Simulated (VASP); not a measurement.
Here is a VASP 6.6.1 calculation.

Contents of INCAR:

```
ALGO = Normal ; DIPOL = 0.5 0.5 0.292
EDIFF = 1E-6 ; ENCUT = 410
GGA = RE ; GGA_COMPAT = False
IDIPOL = 3 ; ISIF = 2
ISMEAR = 0 ; IVDW = 12
LASPH = True ; LCHARG = False
LDIPOL = True ; LREAL = False
LWAVE = False ; NBANDS = 21
NELM = 120 ; NELMDL = -8
PREC = Accurate ; SIGMA = 0.03
```

The input KPOINTS:

```
k-points
0
Gamma
  12 12 1
```

POSCAR

```
Ge
1.0
    4.0255251692      0.0000000000      0.0000000000
   -2.0127625846      3.4862070601      0.0000000000
    0.0000000000      0.0000000000     25.1599999975
Ge
2
Direct
    0.3333333333      0.6666666667      0.2778106079
    0.6666666667      0.3333333333      0.3056552109
```

Potentials or basis: VASP PAW PBE potentials, release 64 (Ge_d).

Command:

```bash
$ cat potpaw_PBE.64/Ge_d/POTCAR > POTCAR
$ mpirun -np 1 vasp_std > vasp.out
```

(1) What does it give for the dispersion energy per atom?

(2) What does it give for the band gap on the k mesh?

Results:

(1) -0.306 eV.

(2) zero (filled and empty bands touch).

Timing: the revPBE+D3(BJ) single point behind this (2 atoms in its input) took 2.7 min of wall time on one MPI rank of Intel Xeon 8481C. The host was shared with other jobs, which can slow a run.
